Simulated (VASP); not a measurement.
**In2Se3: single point with PBE**

The system is In2Se3, a slab with vacuum.

```
Se In
1.0
     4.04954    0.00000    0.00000
    -2.02477    3.50700    0.00000
     0.00000    0.00000   26.60000
Se In
3 2
Direct
  0.33333 0.66667 0.46356
  0.66667 0.33333 0.60422
  0.33333 0.66667 0.71618
  0.66667 0.33333 0.50988
  0.00000 0.00000 0.66725
```

```yaml
Program: VASP 6.6.1
Task: single point
Functional: PBE
Potentials_or_basis: VASP PAW PBE potentials, release 64 (Se, In_d)
Cutoff: 400 eV
k_mesh: 12 × 12 × 1
Occupations: gaussian, width 0.04 eV
Spin: no spin polarisation
```

```yaml
Largest_force: 0.289 eV/Å
Band_gap_on_the_k_mesh: 0.85 eV (least direct gap 0.96 eV)
```

Forces on the atoms (eV/Å):
```
Se   0.000  0.000 -0.287
Se   0.000  0.000  0.141
Se   0.000  0.000  0.289
In   0.000  0.000 -0.042
In   0.000  0.000 -0.101
```

Levels at points of the mesh, in eV from the valence-band top:
```tsv
k point	band 20	band 21	band 22	band 23	band 24	band 25
(0.00, 0.00, 0.00)	-0.37	-0.11	-0.11	0.85	2.03	3.61
(0.50, 0.00, 0.00)	-1.75	-0.70	-0.16	1.59	1.98	2.96
```

Run time: 5.8 min on 1 thread of Intel(R) Xeon(R) Processor (Emerald Rapids) (shared host), peak memory 0.43 GiB.

Caveat: spin-orbit coupling is left out, which moves the levels of the heavy elements.
